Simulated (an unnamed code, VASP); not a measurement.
## Two plane-wave programs on C

```xyz
4
Lattice="1.2328 -2.0701 0.0000 1.2328 2.0701 0.0000 0.0000 0.0000 6.7990" Properties=species:S:1:pos:R:3 pbc="T T T"
C     1.2328    1.7252    5.0992
C     1.2328   -0.3449    1.6997
C     1.2328   -1.7252    1.6997
C     1.2328    0.3449    5.0992
```

Change from the starting cell: strain -0.0300 x Voigt [0, 1, 0, 0, 0, 0], atoms carried along.

Alike in both runs: task single point; functional PBE; dispersion D3(BJ); k mesh 22 × 22 × 8; occupations gaussian, width 0.15 eV; no spin polarisation.

|  | VASP | unnamed code |
| --- | --- | --- |
| version | VASP 6.6.1 | unnamed code |
| potentials or method | VASP PAW PBE potentials, release 64 (C) | scalar-relativistic, plane waves, PAW |
| plane-wave cutoff (eV) | 520 | 420 |
| valence electrons in the cell | 16 | 16 |

|  | VASP | unnamed code | unnamed code less VASP |
| --- | --- | --- | --- |
| gap on the k mesh at the Fermi level (eV) | none | none | - |
| pressure (GPa) | 14.9 | 14.5 | -0.46 |
| traceless stress, the component that is largest in VASP (GPa) | 22.69 | 22.39 | -0.306 |
| rms of the force components (eV/Å) | 0.291 | 0.288 | -0.0025 |

Atom by atom the forces differ by 0.003 eV/Å (rms over components). A gap of «none» marks a metal or a gap that the smearing closes.

Run times:

|  | VASP | unnamed code |
| --- | --- | --- |
| wall time | not given | 7.6 s |
| run on | 1 core | 1 thread |
| processor | AMD EPYC 7R13 | AMD EPYC 9R45 (Zen 5) |
| launch command | `mpirun -np 1 vasp_std > vasp.out` | `dft run input.yaml --threads 1 --pin off --max-ram 2560MiB --backend cpu --events-out ev --progress --plain --runs-dir out` |

Each time is that of a single run on a shared host, so it is rough. A time includes anything else that the run computed. The unnamed code was a development build.
